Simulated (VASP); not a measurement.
# TaBi (Imm2) in VASP: further runs

Runs on TaBi. Level: PBE. Tasks: single point.

Program: VASP 6.6.1. These are calculated values, not measurements. Logs are shortened: lines on timing, memory, paths and dates and some standing lists are left out, and cuts for length are marked.

## 1. The cell of the first run

Symmetry: Imm2, No. 44, orthorhombic system. The conventional cell has a = 4.569 Å, b = 4.569 Å, c = 6.461 Å, α = 90.00°, β = 90.00°, γ = 90.00°. Within 3.6 Å of Ta (site symmetry mm2) lie 4 Bi at 2.75 to 2.84 Å. Bi (site symmetry mm2) has 4 Ta at 2.75 to 2.84 Å within 3.6 Å.

## 2. Single point, PBE (atom 2 (Bi) moved 0.08 Å along z)

INCAR reads:

```
ALGO     = Fast           # electronic algorithm
EDIFF    = 1E-6           # SCF threshold, eV
ENCUT    = 520            # plane-wave cutoff, eV
GGA      = PE             # functional
ISIF     = 2              # what is computed and relaxed
ISMEAR   = 0              # smearing method
LASPH    = True           # aspherical terms in the spheres
LCHARG   = False          # write CHGCAR
LREAL    = False          # projectors in reciprocal space
LWAVE    = False          # write WAVECAR
NBANDS   = 20             # bands
NELM     = 80             # most SCF steps
PREC     = Accurate       # precision mode
SIGMA    = 0.05           # smearing width, eV
```

KPOINTS reads:

```
k-points
0
Gamma
  10 10 10
```

POSCAR reads:

```
TaBi
1.0
    0.0000000000      3.2304824722      3.2304824722
    3.2304824722      0.0000000000      3.2304824722
    3.2304824722      3.2304824722      0.0000000000
Ta Bi
1 1
Direct
    0.0000000000      0.0000000000      0.0000000000
    0.2623820514      0.2623820514      0.2376179486
```

Potentials or basis: VASP PAW PBE potentials, release 64 (Ta_pv, Bi_d).

The run is started by

```sh
$ cat potpaw_PBE.64/Ta_pv/POTCAR potpaw_PBE.64/Bi_d/POTCAR > POTCAR
$ mpirun -np 1 vasp_std > vasp.out
```

OUTCAR:

```text
EDIFF = 1E-6
   ENCUT = 520
   GGA = PE
   ISIF = 2
   ISMEAR = 0
   LASPH = True
   LREAL = False
   NELM = 80
   PREC = Accurate

 ion  position               nearest neighbor table
   1  0.000  0.000  0.000-   2 2.75   2 2.75   2 2.84   2 2.84
   2  0.262  0.262  0.238-   1 2.75   1 2.75   1 2.84   1 2.84

  LATTYP: Found a face centered cubic cell.
 ALAT       =     6.4609649444

  Lattice vectors:

 A1 = (   0.0000000000,   3.2304824722,   3.2304824722)
 A2 = (   3.2304824722,   0.0000000000,   3.2304824722)
 A3 = (   3.2304824722,   3.2304824722,   0.0000000000)

Analysis of symmetry for initial positions (statically):
=====================================================================
 Subroutine PRICEL returns:
 Original cell was already a primitive cell.

 Routine SETGRP: Setting up the symmetry group for a
 face centered cubic supercell.

 Subroutine GETGRP returns: Found  4 space group operations
 (whereof  4 operations were pure point group operations)
 out of a pool of 48 trial point group operations.

The static configuration has the point symmetry C_2v.

Analysis of symmetry for dynamics (positions and initial velocities):
=====================================================================
 Subroutine PRICEL returns:
 Original cell was already a primitive cell.

 Routine SETGRP: Setting up the symmetry group for a
 face centered cubic supercell.

 Subroutine GETGRP returns: Found  4 space group operations
 (whereof  4 operations were pure point group operations)
 out of a pool of 48 trial point group operations.

The dynamic configuration has the point symmetry C_2v.

 Subroutine INISYM returns: Found  4 space group operations
 (whereof  4 operations are pure point group operations),
 and found     1 'primitive' translations

----------------------------------------------------------------------------------------

                                     Primitive cell

  volume of cell :      67.4267

  direct lattice vectors                    reciprocal lattice vectors
     0.000000000  3.230482472  3.230482472    -0.154775642  0.154775642  0.154775642
     3.230482472  0.000000000  3.230482472     0.154775642 -0.154775642  0.154775642
     3.230482472  3.230482472  0.000000000     0.154775642  0.154775642 -0.154775642

  length of vectors
     4.568592125  4.568592125  4.568592125     0.268079276  0.268079276  0.268079276

  position of ions in fractional coordinates (direct lattice)
     0.000000000  0.000000000  0.000000000
     0.262382051  0.262382051  0.237617949

  ion indices of the primitive-cell ions
   primitive index   ion index
                 1           1
                 2           2

----------------------------------------------------------------------------------------

 KPOINTS: k-points

Automatic generation of k-mesh.
 Grid dimensions read from file:
 generate k-points for:   10   10   10

 Generating k-lattice:

  Cartesian coordinates                     Fractional coordinates (reciprocal lattice)
    -0.015477564  0.015477564  0.015477564     0.100000000  0.000000000  0.000000000
     0.015477564 -0.015477564  0.015477564     0.000000000  0.100000000  0.000000000
     0.015477564  0.015477564 -0.015477564     0.000000000  0.000000000  0.100000000

  Length of vectors
     0.026807928  0.026807928  0.026807928

  Shift w.r.t. Gamma in fractional coordinates (k-lattice)
     0.000000000  0.000000000  0.000000000

 Subroutine IBZKPT returns following result:
 ===========================================

 Found    171 irreducible k-points:

 Following reciprocal coordinates:
            Coordinates               Weight
  0.000000  0.000000  0.000000      1.000000
  0.100000  0.000000  0.000000      4.000000
  0.000000  0.000000  0.100000      4.000000
  0.200000  0.000000  0.000000      4.000000
  0.000000  0.000000  0.200000      4.000000
  0.300000  0.000000  0.000000      4.000000
[... 16 lines left out ...]
  0.000000  0.400000  0.100000      8.000000
  0.100000  0.000000  0.400000      8.000000
 [... further k-points ...]
   k-points           NKPTS =    171   k-points in BZ     NKDIM =    171   number of bands    NBANDS=     20
   number of dos      NEDOS =    301   number of ions     NIONS =      2
   total plane-waves  NPLWV =  46656
   dimension x,y,z NGX =    36 NGY =   36 NGZ =   36
   dimension x,y,z NGXF=    72 NGYF=   72 NGZF=   72
   ions per type =               1   1
   NGX,Y,Z   is equivalent  to a cutoff of  13.10, 13.10, 13.10 a.u.
   NGXF,Y,Z  is equivalent  to a cutoff of  26.20, 26.20, 26.20 a.u.
 SYSTEM =  unknown system
   PREC   = accura    normal or accurate (medium, high low for compatibility)
   ISTART =      0    job   : 0-new  1-cont  2-samecut
   ICHARG =      2    charge: 1-file 2-atom 10-const
   ISPIN  =      1    spin polarized calculation?
   LNONCOLLINEAR =      F non collinear calculations
   LSORBIT =      F    spin-orbit coupling
   LASPH  =      T    aspherical Exc in radial PAW
   ENCUT  =  520.0 eV  38.22 Ry    6.18 a.u.   8.49  8.49  8.49*2*pi/ulx,y,z
   NELM   =     80;   NELMIN=  2; NELMDL= -5     # of ELM steps
   EDIFF  = 0.1E-05   stopping-criterion for ELM
   LREAL  =      F    real-space projection
   EDIFFG = 0.1E-04   stopping-criterion for IOM
   NSW    =      0    number of steps for IOM
   IBRION =     -1    ionic relax: 0-MD 1-quasi-New 2-CG
   NFREE  =      0    steps in history (QN), initial steepest desc. (CG)
   ISIF   =      2    stress and relaxation
   ISYM   =      2    0-nonsym 1-usesym 2-fastsym
   POTIM  = 0.5000    time-step for ionic-motion
   TEBEG  =    0.0;   TEEND  =   0.0 temperature during run
   PSTRESS=    0.0 pullay stress
   NELECT =      26.0000    total number of electrons
   NUPDOWN=      -1.0000    fix difference up-down
   EMIN   =  10.00;   EMAX   =-10.00  energy-range for DOS
   EFERMI =   0.00;   METHOD = LEGACY
   ISMEAR =     0;   SIGMA  =   0.05  broadening in eV -4-tet -1-fermi 0-gaus
   EFERMI_NEDOS =   21; number of points for ismear=-14 and -15
   IALGO  =     68    algorithm
   IMIX   =      4    mixing-type and parameters
     AMIX     =   0.40;   BMIX     =  1.00
     AMIX_MAG =   1.60;   BMIX_MAG =  1.00
  volume/ion in A,a.u.               =      33.71       227.51
  Fermi-wavevector in a.u.,A,eV,Ry     =   1.191576  2.251753 19.318291  1.419854
  Thomas-Fermi vector in A             =   2.327635
   LORBIT       =      0    0 simple, 1 ext, 2 COOP (PROOUT), +10 PAW based schemes
   GGA     = PE    functional components
   LHFCALC =     F    Hartree Fock is set to
   AEXX    =    0.0000 exact exchange contribution
   IVDW    =     0    specifies the selected vdW correction
   LEPSILON=     F    determine dielectric tensor
   LRPA    =     F    only Hartree local field effects (RPA)
 non-spin polarized calculation
 RMM-DIIS sequential band-by-band and
 Gauss-broadening in eV      SIGMA  =   0.05
  energy-cutoff  :      520.00
  volume of cell :       67.43
 maximum number of plane-waves:      1841
 NGX is ok and might be reduce to    36
   NGX = 17   NGY = 17   NGZ = 17

 number of electron      26.0000000 magnetization

 Free energy of the ion-electron system (eV)
  ---------------------------------------------------
  ext. energy  EPLUGINS =         0.00000000
  ---------------------------------------------------
  free energy    TOTEN  =       -12.42278970 eV

  energy without entropy =      -12.41712823  energy(sigma->0) =      -12.41995896

 E-fermi :   4.3736     XC(G=0):  -9.4107

 val. band max:        4.3727313340   @ k =   0.1000  -0.3000   0.3000
 cond. band min:       4.3751529427   @ k =   0.5000   0.1000  -0.4000
 fundamental gap:      0.0024216087
 Fermi energy:         4.3736237721

 k-point     1 :       0.0000    0.0000    0.0000
  band No.  band energies     occupation
      1     -31.0485      2.00000
      2     -31.0439      2.00000
      3     -31.0424      2.00000
      4     -18.1801      2.00000
      5     -18.1781      2.00000
      6     -18.1779      2.00000
[... 12 lines left out ...]
     19      10.2796      0.00000
     20      10.3582      0.00000

 k-point     2 :       0.1000    0.0000    0.0000
  band No.  band energies     occupation
      1     -31.0487      2.00000
      2     -31.0440      2.00000
      3     -31.0428      2.00000
      4     -18.1819      2.00000
      5     -18.1794      2.00000
      6     -18.1784      2.00000
[... 12 lines left out ...]
     19      10.4236      0.00000
     20      10.5680      0.00000

 k-point     3 :       0.0000    0.0000    0.1000
  band No.  band energies     occupation
      1     -31.0488      2.00000
      2     -31.0443      2.00000
      3     -31.0424      2.00000
      4     -18.1815      2.00000
      5     -18.1785      2.00000
      6     -18.1785      2.00000
[... 12 lines left out ...]
     19      10.2777      0.00000
     20      10.6019      0.00000

 k-point     4 :       0.2000    0.0000    0.0000
  band No.  band energies     occupation
      1     -31.0492      2.00000
      2     -31.0440      2.00000
      3     -31.0437      2.00000
      4     -18.1879      2.00000
      5     -18.1813      2.00000
      6     -18.1794      2.00000
[... 12 lines left out ...]
     19      10.5359      0.00000
     20      11.0170      0.00000

 k-point     5 :       0.0000    0.0000    0.2000
  band No.  band energies     occupation
      1     -31.0496      2.00000
      2     -31.0451      2.00000
      3     -31.0425      2.00000
      4     -18.1859      2.00000
      5     -18.1795      2.00000
      6     -18.1792      2.00000
[... 12 lines left out ...]
     19      10.3752      0.00000
     20      11.1326      0.00000
[... 353 lines left out ...]
      6     -18.1801      2.00000
[... 12 lines left out ...]
     19      10.5389      0.00000
     20      11.0475      0.00000

 k-point    22 :       0.4000    0.1000    0.0000
  band No.  band energies     occupation
      1     -31.0516      2.00000
      2     -31.0445      2.00000
      3     -31.0443      2.00000
      4     -18.1993      2.00000
      5     -18.1854      2.00000
      6     -18.1805      2.00000
[... 12 lines left out ...]
     19      11.3720      0.00000
     20      11.7928      0.00000

 k-point    23 :       0.0000    0.4000    0.1000
  band No.  band energies     occupation
      1     -31.0506      2.00000
      2     -31.0455      2.00000
      3     -31.0443      2.00000
      4     -18.2007      2.00000
      5     -18.1841      2.00000
      6     -18.1814      2.00000
[... 12 lines left out ...]
     19      11.2514      0.00000
     20      11.6455      0.00000

 k-point    24 :       0.1000    0.0000    0.4000
  band No.  band energies     occupation
      1     -31.0514      2.00000
      2     -31.0466      2.00000
      3     -31.0429      2.00000
      4     -18.1948      2.00000
      5     -18.1829      2.00000
      6     -18.1800      2.00000
[... 12 lines left out ...]
     19      11.3671      0.00000
     20      11.6591      0.00000

 [... further k-points ...]
[... 5 lines left out ...]
  --------------------------------------------------------------------------------------
  -------------------------------------------------------------------------------------
  Total        0.0706265      0.0706265     -0.0689906     -1.1657065      0.0000000      0.0000000
  in kB        1.6782101      1.6782101     -1.6393383    -27.6992272      0.0000000      0.0000000
  external PRESSURE =       0.5723606 kB  Pullay stress =       0.0000000 kB

 VOLUME and BASIS-vectors are now :
 -----------------------------------------------------------------------------
  energy-cutoff  :      520.00
  volume of cell :       67.43
      direct lattice vectors                 reciprocal lattice vectors
     0.000000000  3.230482472  3.230482472    -0.154775642  0.154775642  0.154775642
     3.230482472  0.000000000  3.230482472     0.154775642 -0.154775642  0.154775642
     3.230482472  3.230482472  0.000000000     0.154775642  0.154775642 -0.154775642

 POSITION                                       TOTAL-FORCE (eV/Angst)
 -----------------------------------------------------------------------------------
      0.00000      0.00000      0.00000         0.000000      0.000000      0.595098
      1.61524      1.61524      1.69524        -0.000000     -0.000000     -0.595098
 -----------------------------------------------------------------------------------
    total drift:                                0.000000      0.000000     -0.000205

  FREE ENERGIE OF THE ION-ELECTRON SYSTEM (eV)
  ---------------------------------------------------
  free  energy   TOTEN  =       -12.4227897006 eV

  energy  without entropy=      -12.4171282261  energy(sigma->0) =      -12.41995896
```

Wall time 7 min (1 thread of AMD EPYC 7R43 (Zen 3), shared host); peak memory 0.34 GiB.

Results:

```yaml
Free_energy: -12.4228 eV
Pressure: 0.1 GPa
Largest_force: 0.595 eV/Å
Band_gap_on_the_k_mesh: zero (bands 13 and 14 overlap by 0.26 eV)
```

Forces in eV/Å, atoms in the order of the input:
```
Ta   0.000  0.000  0.595
Bi   0.000  0.000 -0.595
```

Caveat: the cell differs from its parent crystal (atom 2 (Bi) moved 0.08 Å along z); spin-orbit coupling is left out, which moves the levels of the heavy elements.

## 3. Single point, PBE (atom 2 (Bi) moved 0.02 Å along x)

INCAR reads:

```
SYSTEM = TaBi
PREC = Accurate
ENCUT = 520
EDIFF = 1E-6
ISMEAR = 0
SIGMA = 0.05
LREAL = .FALSE.
LASPH = .TRUE.
NELM = 60
ALGO = Fast
ISIF = 2
LWAVE = .FALSE.
LCHARG = .FALSE.
GGA = PE
NBANDS = 20
```

KPOINTS reads:

```
Automatic mesh
0
G
  10 10 10
  0 0 0
```

Edit POSCAR of step 2 so:

```diff
@@ -9,2 +9,2 @@
     0.0000000000      0.0000000000      0.0000000000
-    0.2623820514      0.2623820514      0.2376179486
+    0.2469044872      0.2530955128      0.2530955128
```

Potentials or basis: VASP PAW PBE potentials, release 64 (Ta_pv, Bi_d).

The run is started by

```sh
$ cat potpaw_PBE.64/Ta_pv/POTCAR potpaw_PBE.64/Bi_d/POTCAR > POTCAR
$ mpirun -np 1 vasp_std > vasp.out
```

OUTCAR:

```text
SYSTEM = TaBi
   PREC = Accurate
   ENCUT = 520
   EDIFF = 1E-6
   ISMEAR = 0
   LREAL = .FALSE.
   LASPH = .TRUE.
   NELM = 60
   ISIF = 2
   GGA = PE

 ion  position               nearest neighbor table
   1  0.000  0.000  0.000-   2 2.79   2 2.79   2 2.81   2 2.81
   2  0.247  0.253  0.253-   1 2.79   1 2.79   1 2.81   1 2.81

  LATTYP: Found a face centered cubic cell.
 ALAT       =     6.4609649444

  Lattice vectors:

 A1 = (   0.0000000000,   3.2304824722,   3.2304824722)
 A2 = (   3.2304824722,   0.0000000000,   3.2304824722)
 A3 = (   3.2304824722,   3.2304824722,   0.0000000000)
[... 189 lines left out ...]
      4     -18.1738      2.00000
      5     -18.1738      2.00000
      6     -18.1736      2.00000
[... 541 lines left out ...]
     19      11.3223      0.00000
     20      11.6347      0.00000

 [... further k-points ...]
[... 5 lines left out ...]
  --------------------------------------------------------------------------------------
  -------------------------------------------------------------------------------------
  Total       -0.0393745     -0.0304751     -0.0304751      0.0000000     -0.2893858     -0.0000000
  in kB       -0.9356075     -0.7241422     -0.7241422      0.0000000     -6.8763138     -0.0000000
  external PRESSURE =      -0.7946307 kB  Pullay stress =       0.0000000 kB

 VOLUME and BASIS-vectors are now :
 -----------------------------------------------------------------------------
  energy-cutoff  :      520.00
  volume of cell :       67.43
      direct lattice vectors                 reciprocal lattice vectors
     0.000000000  3.230482472  3.230482472    -0.154775642  0.154775642  0.154775642
     3.230482472  0.000000000  3.230482472     0.154775642 -0.154775642  0.154775642
     3.230482472  3.230482472  0.000000000     0.154775642  0.154775642 -0.154775642

 POSITION                                       TOTAL-FORCE (eV/Angst)
 -----------------------------------------------------------------------------------
      0.00000      0.00000      0.00000         0.151164      0.000000      0.000000
      1.63524      1.61524      1.61524        -0.151164      0.000000      0.000000
 -----------------------------------------------------------------------------------
    total drift:                                0.000236      0.000000      0.000000

  FREE ENERGIE OF THE ION-ELECTRON SYSTEM (eV)
  ---------------------------------------------------
  free  energy   TOTEN  =       -12.4452564184 eV

  energy  without entropy=      -12.4396430952  energy(sigma->0) =      -12.44244976
```

OSZICAR:

```text
N       E                     dE             d eps       ncg     rms          rms(c)
DAV:   1     0.239582211077E+03    0.23958E+03   -0.14086E+04  6840   0.139E+03
DAV:   2     0.256469116191E+01   -0.23702E+03   -0.23197E+03  7120   0.386E+02
DAV:   3    -0.127532351249E+02   -0.15318E+02   -0.15018E+02  8612   0.103E+02
DAV:   4    -0.132137493699E+02   -0.46051E+00   -0.45812E+00  7888   0.189E+01
DAV:   5    -0.132315176748E+02   -0.17768E-01   -0.17763E-01  9304   0.358E+00    0.774E+00
RMM:   6    -0.124422386544E+02    0.78928E+00   -0.14806E+00  8110   0.602E+00    0.282E+00
RMM:   7    -0.124534392569E+02   -0.11201E-01   -0.36469E-01  9773   0.388E+00    0.119E+00
RMM:   8    -0.124522458575E+02    0.11934E-02   -0.74836E-02  8571   0.239E+00    0.571E-01
RMM:   9    -0.124454464632E+02    0.67994E-02   -0.30164E-02  8539   0.124E+00    0.156E-01
RMM:  10    -0.124451975739E+02    0.24889E-03   -0.54430E-03  9546   0.527E-01    0.827E-02
RMM:  11    -0.124452637105E+02   -0.66137E-04   -0.99331E-04 11018   0.246E-01    0.682E-02
RMM:  12    -0.124452719707E+02   -0.82602E-05   -0.15978E-04  9608   0.125E-01    0.543E-02
RMM:  13    -0.124452553490E+02    0.16622E-04   -0.79321E-05  8442   0.993E-02    0.341E-02
RMM:  14    -0.124452554300E+02   -0.80991E-07   -0.32456E-05  8879   0.405E-02    0.118E-02
RMM:  15    -0.124452564184E+02   -0.98840E-06   -0.68132E-06  8590   0.252E-02
   1 F= -.12445256E+02 E0= -.12442450E+02  d E =-.561332E-02
```

stdout:

```text
POSCAR found type information on POSCAR TaBi
 POSCAR found :  2 types and       2 ions
 scaLAPACK will be used
 LDA part: xc-table for (Slater+PW92), standard interpolation
 POSCAR, INCAR and KPOINTS ok, starting setup
 FFT: planning ... GRIDC
 FFT: planning ... GRID_SOFT
 FFT: planning ... GRID
 WAVECAR not read
 entering main loop
WARNING in EDDRMM: call to ZHEGV failed, returncode =   8  4     18
```

It took 6.1 min on 1 thread of AMD EPYC 7R43 (Zen 3), shared host; peak memory 0.34 GiB.

Results:

- Free energy: -12.4453 eV
- Pressure: -0.1 GPa
- Largest force: 0.151 eV/Å
- Band gap on the k mesh: zero (bands 13 and 14 overlap by 0.29 eV)

Forces on the atoms (eV/Å):
```
Ta   0.151  0.000  0.000
Bi  -0.151  0.000  0.000
```

Caveat: the cell differs from its parent crystal (atom 2 (Bi) moved 0.02 Å along x); spin-orbit coupling is left out, which moves the levels of the heavy elements.

[end of part 1 of 2]
